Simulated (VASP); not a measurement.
Wanted: the native input for a VASP 6.6.1 run.

- Task: single point
- Functional: PBE
- Potentials or basis: VASP PAW PBE potentials, release 64 (Zn, F, Br)
- Cutoff: 520 eV
- k mesh: 12 × 12 × 1
- Occupations: gaussian, width 0.01 eV
- Spin: no spin polarisation
- Dipole correction: yes
- Further INCAR settings: ALGO = Normal; EDIFF = 1e-07; NBANDS = 20

The structure of ZnBrF lies in POSCAR:

```
ZnBrF
1.0
    3.3688881279      0.0000000000      0.0000000000
   -1.6844440639      2.9175427012      0.0000000000
    0.0000000000      0.0000000000     28.9511683168
Zn F Br
1 1 1
Direct
    0.3333333333      0.6666666667      0.3186099787
    0.6666666667      0.3333333333      0.3544543383
    0.6666666667      0.3333333333      0.2595405335
```

The input as run:

INCAR

```
ALGO = Normal
DIPOL = 0.5 0.5 0.311
EDIFF = 1E-7
ENCUT = 520
GGA = PE
IDIPOL = 3
ISIF = 2
ISMEAR = 0
LASPH = T
LCHARG = T
LDIPOL = T
LELF = T
LREAL = F
LVACPOTAV = T
LVHAR = T
LWAVE = F
NBANDS = 20
NELM = 100
PREC = Accurate
SIGMA = 0.01
```

KPOINTS

```
k-points
0
Gamma
  12 12 1
```

Potentials or basis: VASP PAW PBE potentials, release 64 (Zn, F, Br).

The run is started by

```sh
$ cat potpaw_PBE.64/Zn/POTCAR potpaw_PBE.64/F/POTCAR potpaw_PBE.64/Br/POTCAR > POTCAR
$ mpirun -np 1 vasp_std > vasp.out
```

It gave:

The largest force is 0.277 eV/Å and the band gap on the k mesh is 1.22 eV, direct.

Run time: 2.6 min on 1 thread of Intel(R) Xeon(R) Platinum 8375C CPU @ 2.90GHz (Ice Lake), on a shared host, peak memory 0.49 GiB.
